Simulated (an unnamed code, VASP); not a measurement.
**GaAs: VASP beside the unnamed code**

The input POSCAR:

```
GaAs
1.0
    0.0000000000      2.8330850955      2.7197616916
    2.8330850955      0.0000000000      2.7197616916
    2.8330850955      2.8330850955      0.0000000000
Ga As
1 1
Direct
    0.0000000000      0.0000000000      0.0000000000
    0.2500000000      0.2500000000      0.2500000000
```

Contents of INCAR.step1:

```
  PREC = Accurate
  ENCUT = 520
  ISMEAR = -1
  SIGMA = 0.02
  LREAL = False
  LASPH = True
  NELM = 150
  MAGMOM = 0 0 0 0 0 0
  LSORBIT = True
  GGA_COMPAT = False
  NBANDS = 30
  GGA = PE
  ALGO = Normal
  EDIFF = 1E-4
  LWAVE = True
  LCHARG = False
```

INCAR.step2

```
  PREC = Accurate
  ENCUT = 520
  EDIFF = 1E-7
  ISMEAR = -1
  SIGMA = 0.02
  LREAL = False
  LASPH = True
  NELM = 150
  ALGO = Normal
  ISIF = 2
  LWAVE = False
  LCHARG = False
  MAGMOM = 0 0 0 0 0 0
  LORBIT = 11
  LSORBIT = True
  GGA_COMPAT = False
  LORBMOM = True
  METAGGA = R2SCAN
  LMIXTAU = True
  NBANDS = 30
  ISTART = 1
```

Contents of KPOINTS:

```
regular mesh
0
Gamma
  8 8 8
```

Input for the unnamed code:

```yaml
crystal:
  lattice:
    - [0.0, 2.8330850955, 2.7197616916]
    - [2.8330850955, 0.0, 2.7197616916]
    - [2.8330850955, 2.8330850955, 0.0]
  atoms:
    - { symbol: Ga, position: [0.0, 0.0, 0.0] }
    - { symbol: As, position: [0.25, 0.25, 0.25] }
kpoints:
  mp_grid: { grid: [8, 8, 8] }
  band_path:
    path:
      - [0.0, 0.0, 0.0]
      - [-0.5, -0.5, 0.0]
      - [-0.375, -0.375, 0.25]
      - [-0.375, 0.0, 0.375]
      - [0.0, 0.0, 0.5]
      - [-0.5, -0.25, 0.25]
    npoints: 1
hamiltonian:
  xc: r2scan
scf:
  occupations: { method: fermi_dirac, width: 0.02 }
  n_extra_bands: 8
magnetization:
  noncollinear: true
  spin_orbit: true
output:
  forces: true
  stress: true
  eigenvalues: true
```

Change from the starting cell: uniaxial_z strain -4.0%.

Alike in both runs: task single point; functional r2SCAN; k mesh 8 × 8 × 8; occupations fermi-dirac, width 0.02 eV; non-collinear spin, spin-orbit coupling.

```csv
,VASP,unnamed code
version,VASP 6.6.1,unnamed code
potentials or method,"VASP PAW PBE potentials, release 64 (Ga_d, As)","plane waves, PAW"
plane-wave cutoff (eV),520,500
valence electrons in the cell,18,28
```

```csv
,VASP,unnamed code,unnamed code less VASP
pressure (GPa),3.4,3.2,-0.14
"traceless stress, the component that is largest in VASP (GPa)",1.71,1.71,-0.004
```

VASP's potentials were made for PBE, not for r2SCAN. With one functional, cell and mesh, what is left measures potentials, basis and numerics. VASP's potentials hold 18 valence electrons a cell and the unnamed code's 28, so a difference there can come from the potentials and not from the codes.

How long it took:

|  | VASP | unnamed code |
| --- | --- | --- |
| wall time | not given | 7.9 s |
| run on | 1 core | 2 threads |
| processor | Intel Xeon Platinum 8488C (Sapphire Rapids) | AMD EPYC 7R13 (Zen 3) |
| GPUs | none | 1 NVIDIA H100 GPU |
| launch command | `mpirun -np 1 vasp_ncl > vasp.out` | not recorded |

Each run was timed once on a host shared with other jobs, which can slow it. A time includes anything else that the run computed. The unnamed code was a development build.
